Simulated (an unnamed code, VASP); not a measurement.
**Two plane-wave programs on Sb**

```
Sb
1.0
     4.10518   -0.08210    0.00000
    -2.12370    3.59624    0.00000
     0.00000    0.00000   26.85525
Sb
2
Direct
  0.33651 0.66686 0.31499
  0.66349 0.33314 0.37492
```

Change from the starting cell: shear_xy strain -4.0%.

Alike in both runs: task single point; functional HSE06; k mesh 6 × 6 × 1; no spin polarisation.

|  | VASP | unnamed code |
| --- | --- | --- |
| version | VASP 6.6.1 | unnamed code |
| potentials or method | VASP PAW PBE potentials, release 64 (Sb_d_GW) | plane waves, PAW |
| plane-wave cutoff (eV) | 400 | 420 |
| occupations | gaussian, width 0.01 eV | fixed |
| valence electrons in the cell | 30 | 30 |

|  | VASP | unnamed code | unnamed code less VASP |
| --- | --- | --- | --- |
| gap on the k mesh at the Fermi level (eV) | 1.53 | 1.53 | +0.002 |
| rms of the force components (eV/Å) | 0.068 | 0.068 | 0.0000 |

Atom by atom the forces differ by 0.001 eV/Å (rms over components). The unnamed code's warnings: stress exchange threshold loose, stress scf threshold loose.

Spin-orbit coupling is off throughout.

How long it took:

- unnamed code: 7.1 min of wall time on 4 threads of an Arm Neoverse V1, started by `dft run input.yaml --threads 4 --pin off --max-ram 5529MiB --backend cpu --events-out ev --progress --plain --runs-dir out`.

Each run was timed once on a host shared with other jobs, which can slow it. A time includes anything else that the run computed. The unnamed code was a development build. These times show the scale of the cost.
